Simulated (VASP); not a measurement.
# Pd (Im-3m) in VASP: a series of runs, part 2 of 3

VASP 6.6.1.

### 3 Single point, PBE (16.10 Å³/atom)

This run uses another cell than the first one, of 16.10 Å³/atom.

Input file INCAR:

```
ALGO     = Normal         # electronic algorithm
EDIFF    = 1E-6           # SCF threshold, eV
ENCUT    = 500            # plane-wave cutoff, eV
GGA      = PE             # functional
GGA_COMPAT= False        
ISIF     = 2              # what is computed and relaxed
ISMEAR   = -1             # smearing method
LASPH    = True           # aspherical terms in the spheres
LCHARG   = False          # write CHGCAR
LREAL    = False          # projectors in reciprocal space
LWAVE    = False          # write WAVECAR
NBANDS   = 11             # bands
NELM     = 120            # most SCF steps
PREC     = Accurate       # precision mode
SIGMA    = 0.1            # smearing width, eV
```

Input file KPOINTS:

```
k-points
0
Gamma
  23 23 23
```

Input file POSCAR:

```
Pd
1.0
   -1.5907705228      1.5907705228      1.5907705228
    1.5907705228     -1.5907705228      1.5907705228
    1.5907705228      1.5907705228     -1.5907705228
Pd
1
Direct
    0.0000000000      0.0000000000      0.0000000000
```

Potentials or basis: VASP PAW PBE potentials, release 64 (Pd).

The run is started by

```sh
> cat potpaw_PBE.64/Pd/POTCAR > POTCAR
> mpirun -np 1 vasp_std > vasp.out
```

OUTCAR:

```text
EDIFF = 1E-6
   ENCUT = 500
   GGA = PE
   ISIF = 2
   ISMEAR = -1
   LASPH = True
   LREAL = False
   NELM = 120
   PREC = Accurate

 ion  position               nearest neighbor table
   1  0.000  0.000  0.000-

  LATTYP: Found a body centered cubic cell.
 ALAT       =     3.1815410456

  Lattice vectors:

 A1 = (  -1.5907705228,   1.5907705228,   1.5907705228)
 A2 = (   1.5907705228,  -1.5907705228,   1.5907705228)
 A3 = (   1.5907705228,   1.5907705228,  -1.5907705228)

Analysis of symmetry for initial positions (statically):
=====================================================================
 Subroutine PRICEL returns:
 Original cell was already a primitive cell.

 Routine SETGRP: Setting up the symmetry group for a
 body centered cubic supercell.

 Subroutine GETGRP returns: Found 48 space group operations
 (whereof 48 operations were pure point group operations)
 out of a pool of 48 trial point group operations.

The static configuration has the point symmetry O_h .

Analysis of symmetry for dynamics (positions and initial velocities):
=====================================================================
 Subroutine PRICEL returns:
 Original cell was already a primitive cell.

 Routine SETGRP: Setting up the symmetry group for a
 body centered cubic supercell.

 Subroutine GETGRP returns: Found 48 space group operations
 (whereof 48 operations were pure point group operations)
 out of a pool of 48 trial point group operations.

The dynamic configuration has the point symmetry O_h .

 Subroutine INISYM returns: Found 48 space group operations
 (whereof 48 operations are pure point group operations),
 and found     1 'primitive' translations

----------------------------------------------------------------------------------------

                                     Primitive cell

  volume of cell :      16.1021

  direct lattice vectors                    reciprocal lattice vectors
    -1.590770523  1.590770523  1.590770523     0.000000000  0.314313091  0.314313091
     1.590770523 -1.590770523  1.590770523     0.314313091  0.000000000  0.314313091
     1.590770523  1.590770523 -1.590770523     0.314313091  0.314313091  0.000000000

  length of vectors
     2.755295369  2.755295369  2.755295369     0.444505836  0.444505836  0.444505836

  position of ions in fractional coordinates (direct lattice)
     0.000000000  0.000000000  0.000000000

  ion indices of the primitive-cell ions
   primitive index   ion index
                 1           1

----------------------------------------------------------------------------------------

 KPOINTS: k-points

Automatic generation of k-mesh.
 Grid dimensions read from file:
 generate k-points for:   23   23   23

 Generating k-lattice:

  Cartesian coordinates                     Fractional coordinates (reciprocal lattice)
     0.000000000  0.013665787  0.013665787     0.043478261  0.000000000  0.000000000
     0.013665787  0.000000000  0.013665787     0.000000000  0.043478261  0.000000000
     0.013665787  0.013665787  0.000000000     0.000000000  0.000000000  0.043478261

  Length of vectors
     0.019326341  0.019326341  0.019326341

  Shift w.r.t. Gamma in fractional coordinates (k-lattice)
     0.000000000  0.000000000  0.000000000

 Subroutine IBZKPT returns following result:
 ===========================================

 Found    364 irreducible k-points:

 Following reciprocal coordinates:
            Coordinates               Weight
  0.000000  0.000000  0.000000      1.000000
  0.043478  0.000000  0.000000     12.000000
  0.086957  0.000000  0.000000     12.000000
  0.130435  0.000000  0.000000     12.000000
  0.173913  0.000000  0.000000     12.000000
  0.217391  0.000000  0.000000     12.000000
[... 16 lines left out ...]
  0.478261  0.043478  0.000000     24.000000
  0.086957  0.086957  0.000000     24.000000
 [... further k-points ...]
   k-points           NKPTS =    364   k-points in BZ     NKDIM =    364   number of bands    NBANDS=     11
   number of dos      NEDOS =    301   number of ions     NIONS =      1
   total plane-waves  NPLWV =   8000
   dimension x,y,z NGX =    20 NGY =   20 NGZ =   20
   dimension x,y,z NGXF=    40 NGYF=   40 NGZF=   40
   ions per type =               1
   NGX,Y,Z   is equivalent  to a cutoff of  12.07, 12.07, 12.07 a.u.
   NGXF,Y,Z  is equivalent  to a cutoff of  24.13, 24.13, 24.13 a.u.
 SYSTEM =  unknown system
   PREC   = accura    normal or accurate (medium, high low for compatibility)
   ISTART =      0    job   : 0-new  1-cont  2-samecut
   ICHARG =      2    charge: 1-file 2-atom 10-const
   ISPIN  =      1    spin polarized calculation?
   LNONCOLLINEAR =      F non collinear calculations
   LSORBIT =      F    spin-orbit coupling
   LASPH  =      T    aspherical Exc in radial PAW
   ENCUT  =  500.0 eV  36.75 Ry    6.06 a.u.   5.02  5.02  5.02*2*pi/ulx,y,z
   NELM   =    120;   NELMIN=  2; NELMDL= -5     # of ELM steps
   EDIFF  = 0.1E-05   stopping-criterion for ELM
   LREAL  =      F    real-space projection
   EDIFFG = 0.1E-04   stopping-criterion for IOM
   NSW    =      0    number of steps for IOM
   IBRION =     -1    ionic relax: 0-MD 1-quasi-New 2-CG
   NFREE  =      0    steps in history (QN), initial steepest desc. (CG)
   ISIF   =      2    stress and relaxation
   ISYM   =      2    0-nonsym 1-usesym 2-fastsym
   POTIM  = 0.5000    time-step for ionic-motion
   TEBEG  =    0.0;   TEEND  =   0.0 temperature during run
   PSTRESS=    0.0 pullay stress
   NELECT =      10.0000    total number of electrons
   NUPDOWN=      -1.0000    fix difference up-down
   EMIN   =  10.00;   EMAX   =-10.00  energy-range for DOS
   EFERMI =   0.00;   METHOD = LEGACY
   ISMEAR =    -1;   SIGMA  =   0.10  broadening in eV -4-tet -1-fermi 0-gaus
   EFERMI_NEDOS =   21; number of points for ismear=-14 and -15
   IALGO  =     38    algorithm
   IMIX   =      4    mixing-type and parameters
     AMIX     =   0.40;   BMIX     =  1.00
     AMIX_MAG =   1.60;   BMIX_MAG =  1.00
  volume/ion in A,a.u.               =      16.10       108.66
  Fermi-wavevector in a.u.,A,eV,Ry     =   1.396735  2.639446 26.543173  1.950868
  Thomas-Fermi vector in A             =   2.520060
   LORBIT       =      0    0 simple, 1 ext, 2 COOP (PROOUT), +10 PAW based schemes
   GGA     = PE    functional components
   LHFCALC =     F    Hartree Fock is set to
   AEXX    =    0.0000 exact exchange contribution
   IVDW    =     0    specifies the selected vdW correction
   LEPSILON=     F    determine dielectric tensor
   LRPA    =     F    only Hartree local field effects (RPA)
 non-spin polarized calculation
  energy-cutoff  :      500.00
  volume of cell :       16.10
 maximum number of plane-waves:       422
   NGX =  9   NGY =  9   NGZ =  9

 number of electron      10.0000000 magnetization

 number of electron       9.9999997 magnetization

 Free energy of the ion-electron system (eV)
  ---------------------------------------------------
  ext. energy  EPLUGINS =         0.00000000
  ---------------------------------------------------
  free energy    TOTEN  =        -5.18249224 eV

  energy without entropy =       -5.13639702  energy(sigma->0) =       -5.15944463

 E-fermi :   8.3795     XC(G=0): -12.6390

 val. band max:        8.3790162028   @ k =  -0.3913  -0.4783   0.2609
 cond. band min:       8.3796800789   @ k =  -0.3913   0.4783   0.0435
 fundamental gap:      0.0006638761
 Fermi energy:         8.3795267143

 k-point     1 :       0.0000    0.0000    0.0000
  band No.  band energies     occupation
      1       1.9000      2.00000
      2       5.7963      2.00000
      3       5.7963      2.00000
      4       5.7963      2.00000
      5       7.5417      1.99954
      6       7.5417      1.99954
      7      27.5520      0.00000
      8      27.5520      0.00000
      9      27.5520      0.00000
     10      35.2074      0.00000
     11      35.2074      0.00000
[... 309 lines left out ...]
 k-point    24 :       0.0870    0.0870    0.0000
  band No.  band energies     occupation
      1       2.6691      2.00000
      2       5.6206      2.00000
      3       5.7020      2.00000
      4       6.3712      2.00000
      5       7.3009      1.99996
      6       7.5846      1.99929
      7      26.5069      0.00000
      8      27.1577      0.00000
      9      28.2248      0.00000
     10      31.4118      0.00000
     11      32.3655      0.00000

 [... further k-points ...]

------------------------ aborting loop because EDIFF is reached ----------------------------------------

  FORCE on cell =-STRESS in cart. coord.  units (eV):
  Direction    XX          YY          ZZ          XY          YZ          ZX
  --------------------------------------------------------------------------------------
  -------------------------------------------------------------------------------------
  Total       -0.6028393     -0.6028393     -0.6028393      0.0000000     -0.0000000      0.0000000
  in kB      -59.9831830    -59.9831830    -59.9831830      0.0000000     -0.0000000      0.0000000
  external PRESSURE =     -59.9831830 kB  Pullay stress =       0.0000000 kB

 VOLUME and BASIS-vectors are now :
 -----------------------------------------------------------------------------
  energy-cutoff  :      500.00
  volume of cell :       16.10
      direct lattice vectors                 reciprocal lattice vectors
    -1.590770523  1.590770523  1.590770523     0.000000000  0.314313091  0.314313091
     1.590770523 -1.590770523  1.590770523     0.314313091  0.000000000  0.314313091
     1.590770523  1.590770523 -1.590770523     0.314313091  0.314313091  0.000000000

 POSITION                                       TOTAL-FORCE (eV/Angst)
 -----------------------------------------------------------------------------------
      0.00000      0.00000      0.00000        -0.000000      0.000000      0.000000
 -----------------------------------------------------------------------------------
    total drift:                                0.000000      0.000000      0.000000

  FREE ENERGIE OF THE ION-ELECTRON SYSTEM (eV)
  ---------------------------------------------------
  free  energy   TOTEN  =        -5.1824922396 eV

  energy  without entropy=       -5.1363970236  energy(sigma->0) =       -5.15944463
```

Wall time 34 s (1 thread of Intel Xeon 8481C, shared host); peak memory 0.18 GiB.

Results:

```
Free energy            : -5.1825 eV
Pressure               : -6.0 GPa
Band gap on the k mesh : zero (bands 5 and 6 overlap by 1.43 eV)
```

Caveat: the cell stands under tension.

(Part 2 of 3 ends here.)
